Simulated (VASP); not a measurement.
Bi:

```
Bi
1.0
    -1.99685    1.99685    1.99685
     1.99685   -1.99685    1.99685
     1.99685    1.99685   -1.99685
Bi
1
Direct
  0.00000 0.00000 0.00000
```

This isn't the form of Bi at room conditions, which is rhombohedral.

```yaml
Program: VASP 6.6.1
Task: relaxation of cell and atoms
Functional: PBEsol
Potentials_or_basis: VASP PAW PBE potentials, release 64 (Bi_d)
Cutoff: 500 eV
k_mesh: 11 × 11 × 11
Occupations: fermi-dirac, width 0.1 eV
Spin: no spin polarisation
```

At the start: pressure -3.0 GPa; volume 31.85 Å³/atom.

Problem. How do energy, volume and symmetry change on relaxing?

Solution. Over 3 steps the energy falls by 17.9 meV/atom and the volume is 30.06 Å³/atom (-5.6 %); space group Im-3m (No. 229, to 0.1 Å) before and after.

Step by step:
```
step  energy change (eV)  largest force (eV/Å)  pressure (GPa)  volume (Å³)
   1              0.0000                0.0000           -3.02        31.85
   2             -0.0125                0.0000            1.96        29.16
   3             -0.0179                0.0000           -0.01        30.06
```

Final structure:
```
CELL_PARAMETERS angstrom
-1.95875 1.95875 1.95875
1.95875 -1.95875 1.95875
1.95875 1.95875 -1.95875
ATOMIC_POSITIONS crystal
Bi 0.00000 0.00000 0.00000
```

Caveat: the PAW data sets were made with another functional, which shifts forces and pressure a little.

Cost: the PBEsol cell relaxation behind this took 53 s of wall time on one MPI rank of Intel Xeon 8481C. Command: `mpirun -np 1 vasp_std > vasp.out`. The host was shared with other jobs, which can slow a run.
